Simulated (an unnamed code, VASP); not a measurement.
Two plane-wave programs on In4PtSe

Contents of INCAR:

```
PREC = Accurate
ENCUT = 500
EDIFF = 1E-6
ISMEAR = 0
SIGMA = 0.1
LREAL = F
LASPH = T
NELM = 200
ALGO = Normal
ISIF = 2
LWAVE = F
LCHARG = F
ISPIN = 2
MAGMOM = 0 0 0 0 1 0
LORBIT = 11
LMAXMIX = 4
GGA = PE
NBANDS = 47
GGA_COMPAT = F
```

KPOINTS

```
Automatic mesh
0
Gamma
  6 6 2
```

The input POSCAR:

```
In4PtSe
1.0
    3.8605935140      0.0000000000      0.0000000000
   -1.9302967570      3.3433720568      0.0000000000
    0.0000000000      0.0000000000     11.9868710260
In Pt Se
4 1 1
Direct
    0.0000000000      0.0000000000      0.1369800508
    0.6666666667      0.3333333333      0.3417257910
    0.6666666667      0.3333333333      0.6582742090
    0.0000000000      0.0000000000      0.8630199492
    0.3333333333      0.6666666667      0.0000000000
    0.3333333333      0.6666666667      0.5000000000
```

Input for the unnamed code:

```yaml
crystal:
  lattice:
    - [3.860593514, 0.0, 0.0]
    - [-1.930296757, 3.3433720568, 0.0]
    - [0.0, 0.0, 11.986871026]
  atoms:
    - { symbol: In, position: [0.0, 0.0, 0.1369800508] }
    - { symbol: In, position: [0.6666666667, 0.3333333333, 0.341725791] }
    - { symbol: In, position: [0.6666666667, 0.3333333333, 0.658274209] }
    - { symbol: In, position: [0.0, 0.0, 0.8630199492] }
    - { symbol: Pt, position: [0.3333333333, 0.6666666667, 0.0], spin: 1.0 }
    - { symbol: Se, position: [0.3333333333, 0.6666666667, 0.5] }
basis:
  ecutwfc: 420
kpoints:
  mp_grid: { grid: [6, 6, 2] }
hamiltonian:
  xc: pbe
scf:
  occupations: { method: gaussian, width: 0.1 }
  lower_state_search: "off"
output:
  forces: true
  stress: true
  eigenvalues: true
  populations: true
magnetization:
  spin_polarized: true
```

Change from the starting cell: species swapped into the NbMoSe4 type (P-6m2, No. 187).

Alike in both runs: task single point; functional PBE; k mesh 6 × 6 × 2; occupations gaussian, width 0.1 eV; collinear spin.

|  | VASP | unnamed code |
| --- | --- | --- |
| version | VASP 6.6.1 | unnamed code |
| potentials or method | VASP PAW PBE potentials, release 64 (In_d, Pt, Se) | scalar-relativistic, plane waves, PAW |
| plane-wave cutoff (eV) | 500 | 420 |
| valence electrons in the cell | 68 | 86 |

|  | VASP | unnamed code | unnamed code less VASP |
| --- | --- | --- | --- |
| gap on the k mesh at the Fermi level (eV) | none | none | - |
| pressure (GPa) | -0.1 | -0.1 | -0.01 |
| traceless stress, the component that is largest in VASP (GPa) | -0.25 | -0.26 | -0.008 |
| rms of the force components (eV/Å) | 0.028 | 0.028 | -0.0003 |
| net moment per atom (μB) | 0.00 | 0.00 | 0.000 |

Atom by atom the forces differ by 0.002 eV/Å (rms over components). A gap of «none» marks a metal or a gap that the smearing closes. VASP's potentials hold 68 valence electrons a cell and the unnamed code's 86, so a difference there can come from the potentials and not from the codes. The unnamed code's warnings: seeded moment not kept.

Spin-orbit coupling is off throughout.

Time and hardware:

|  | unnamed code | VASP |
| --- | --- | --- |
| wall time | 42 s | not given |
| run on | 1 thread | 1 core |
| processor | Intel Xeon Platinum 8259CL (Skylake/Cascade Lake) | virtual AMD Turin |
| launch command | `dft run input.yaml --threads 1 --pin off --max-ram 2560MiB --backend cpu --events-out ev --progress --plain --runs-dir out` | `mpirun -np 1 vasp_std > vasp.out` |

Each run was timed once on a host shared with other jobs, which can slow it. A time includes anything else that the run computed. The unnamed code was a development build.
